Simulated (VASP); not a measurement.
Write the native input for VASP 6.6.1 that does the following.

* Task: single point
* Functional: RPBE
* Potentials or basis: VASP PAW PBE potentials, release 64 (N, C, H)
* Cutoff: 520 eV
* k mesh: 1 × 1 × 1
* Occupations: gaussian, width 0.005 eV
* Spin: no spin polarisation
* Dipole correction: no
* Further INCAR settings: ALGO = Normal; EDIFF = 1e-06; NBANDS = 16; NELMDL = -8

The structure of NCH5 lies in POSCAR:

```
H5CN
1.0
   13.1061477206      0.0000000000      0.0000000000
    0.0000000000     13.6061477206      0.0000000000
    0.0000000000      0.0000000000     14.1061477206
N C H
1 1 5
Direct
    0.5234137400      0.4892241600      0.5599146500
    0.4934070400      0.4993144500      0.4602390500
    0.5783220600      0.5395944600      0.5764198600
    0.4628982000      0.5042849800      0.6030772000
    0.4341713900      0.4447930100      0.4438095400
    0.4639860000      0.5724486600      0.4396397000
    0.5593059300      0.4827272400      0.4148545700
```

These files were run (other wordings do the same):

INCAR

```
PREC     = Accurate       # precision mode
ENCUT    = 520            # plane-wave cutoff, eV
EDIFF    = 1E-6           # SCF threshold, eV
ISMEAR   = 0              # smearing method
SIGMA    = 0.005          # smearing width, eV
LREAL    = F              # projectors in reciprocal space
LASPH    = T              # aspherical terms in the spheres
NELM     = 120            # most SCF steps
ALGO     = Normal         # electronic algorithm
ISIF     = 2              # what is computed and relaxed
LWAVE    = F              # write WAVECAR
LCHARG   = F              # write CHGCAR
GGA      = RP             # functional
NBANDS   = 16             # bands
GGA_COMPAT= F            
NELMDL   = -8
```

KPOINTS

```
Automatic mesh
0
Gamma
  1 1 1
```

Potentials or basis: VASP PAW PBE potentials, release 64 (N, C, H).

Command:

```sh
$ cat potpaw_PBE.64/N/POTCAR potpaw_PBE.64/C/POTCAR potpaw_PBE.64/H/POTCAR > POTCAR
$ mpirun -np 1 vasp_gam > vasp.out
```

Results of the run:

```yaml
Largest_force: 0.263 eV/Å
Gap_between_the_frontier_levels: 4.67 eV
```

Caveat: the PAW data sets were made with another functional, which shifts forces and pressure a little.

Wall time 5.1 min on 1 thread of Intel Xeon 8481C, on a shared host, peak memory 1.6 GiB.
